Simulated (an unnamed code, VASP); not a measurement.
# One calculation of BaBe4Ag, two programs

```xyz
6
Lattice="0.0000 3.4576 3.4576 3.4576 0.0000 3.4576 3.4576 3.4576 0.0000" Properties=species:S:1:pos:R:3 pbc="T T T"
Ba    0.0000    0.0000    0.0000
Be    4.3220    2.5932    4.3220
Be    4.3220    4.3220    2.5932
Be    2.5932    2.5932    2.5932
Be    2.5932    4.3220    4.3220
Ag    5.1864    5.1864    5.1864
```

Alike in both runs: task relaxation of cell and atoms; functional PBE; k mesh 4 × 4 × 4; occupations gaussian, width 0.1 eV; no spin polarisation.

|  | VASP | unnamed code |
| --- | --- | --- |
| version | VASP 6.6.1 | unnamed code |
| potentials or method | VASP PAW PBE potentials, release 64 (Ba_sv, Be, Ag_sv_GW), cutoff 630 eV | scalar-relativistic, plane waves, PAW |
| valence electrons in the cell | 37 | 37 |

|  | VASP | unnamed code | unnamed code less VASP |
| --- | --- | --- | --- |
| gap on the k mesh at the Fermi level, each at its own relaxed structure (eV) | none | none | - |
| relaxed volume (Å³/atom) | 16.12 | 15.96 | -0.159 |
| relaxed length of the cell vector where the two differ most in proportion (Å) | 5.152 | 5.135 | -0.0170 |

A gap of «none» marks a metal or a gap that the smearing closes.

The k mesh is coarse, so the values compare programs but aren't converged. Neither program's run includes spin-orbit coupling. Noted on VASP's run: the volume moved by over 15 %.

Time and hardware:

|  | VASP | unnamed code |
| --- | --- | --- |
| wall time | not given | 13 s |
| run on | 1 core | 1 thread |
| processor | Intel Xeon Platinum 8488C (Sapphire Rapids) | Arm Neoverse V2 |
| launch command | `mpirun -np 1 vasp_std > vasp.out` | `dft run input.yaml --threads 1 --pin off --max-ram 2560MiB --backend cpu --events-out ev --progress --plain --runs-dir out` |

Each run was timed once on a host shared with other jobs, which can slow it. The unnamed code's time covers its whole relaxation, of 6 steps. The unnamed code was a development build. These times show the scale of the cost.
